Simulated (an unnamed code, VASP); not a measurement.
## Two plane-wave programs on ZnSe

The input POSCAR:

```
ZnSe
1.0
    0.0000000000      2.8324246760      2.8324246760
    2.8324246760      0.0000000000      2.8324246760
    2.8324246760      2.8324246760      0.0000000000
Zn Se
1 1
Direct
    0.0000000000      0.0000000000      0.0000000000
    0.2500000000      0.2500000000      0.2500000000
```

Contents of INCAR.step1:

```
SYSTEM = ZnSe
PREC = Accurate
ENCUT = 520
EDIFF = 1E-5
ISMEAR = 0
SIGMA = 0.01
LREAL = .False.
LASPH = .True.
NELM = 80
ALGO = Normal
ISIF = 2
LWAVE = .True.
NBANDS = 16
GGA = PE
```

INCAR.step2

```
SYSTEM = ZnSe
PREC = Accurate
ENCUT = 520
EDIFF = 1E-6
ISMEAR = 0
SIGMA = 0.01
LREAL = .False.
LASPH = .True.
NELM = 80
ALGO = Normal
ISIF = 2
LWAVE = .False.
LCHARG = .True.
METAGGA = R2SCAN
LHFCALC = .True.
AEXX = 0.25
LMIXTAU = .True.
PRECFOCK = Normal
LELF = .True.
LVHAR = .True.
NBANDS = 16
ISTART = 1
```

The input KPOINTS:

```
Automatic mesh
0
Gamma
  6 6 6
  0 0 0
```

Input for the unnamed code:

```yaml
crystal:
  lattice:
    - [0.0, 2.832424676, 2.832424676]
    - [2.832424676, 0.0, 2.832424676]
    - [2.832424676, 2.832424676, 0.0]
  atoms:
    - { symbol: Zn, position: [0.0, 0.0, 0.0] }
    - { symbol: Se, position: [0.25, 0.25, 0.25] }
kpoints:
  mp_grid: { grid: [6, 6, 6] }
  band_path:
    path:
      - [0.0, 0.0, 0.0]
      - [-0.5, -0.5, 0.0]
      - [-0.375, -0.375, 0.25]
      - [-0.375, 0.0, 0.375]
      - [0.0, 0.0, 0.5]
      - [-0.5, -0.25, 0.25]
    npoints: 1
hamiltonian:
  xc: r2scan0
scf:
  occupations: { method: fixed }
  n_extra_bands: 4
output:
  forces: true
  stress: true
  eigenvalues: true
```

Alike in both runs: task single point; functional r2SCAN0; k mesh 6 × 6 × 6; no spin polarisation.

|  | VASP | unnamed code |
| --- | --- | --- |
| version | VASP 6.6.1 | unnamed code |
| potentials or method | VASP PAW PBE potentials, release 64 (Zn, Se) | plane waves, PAW |
| plane-wave cutoff (eV) | 520 | 500 |
| occupations | gaussian, width 0.01 eV | fixed |
| valence electrons in the cell | 18 | 28 |

VASP gave:

| Item | Value |
| --- | --- |
| gap on the k mesh at the Fermi level (eV) | 3.42 |
| pressure (GPa) | -0.2 |

Q: Which values does the unnamed code return?

A: gap on the k mesh at the Fermi level (eV): 3.40; pressure (GPa): -0.1.

VASP's potentials were made for PBE, not for r2SCAN0. VASP's potentials hold 18 valence electrons a cell and the unnamed code's 28, so a difference there can come from the potentials and not from the codes. The unnamed code's warnings: stress exchange threshold loose, stress scf threshold loose.

Cost of the runs:

|  | unnamed code | VASP |
| --- | --- | --- |
| wall time | 70 s | not given |
| run on | 2 threads | 1 core |
| processor | Intel Xeon 6975P-C (Granite Rapids) | AMD EPYC 9R45 (Zen 5) |
| launch command | `dft run input.yaml --threads 2 --pin off --max-ram 4608MiB --backend cpu --events-out ev --progress --plain --runs-dir out` | `mpirun -np 1 vasp_std > vasp.out` |

Each time is that of a single run on a shared host, so it is rough. A run may also have computed things that aren't shown. The unnamed code was a development build.
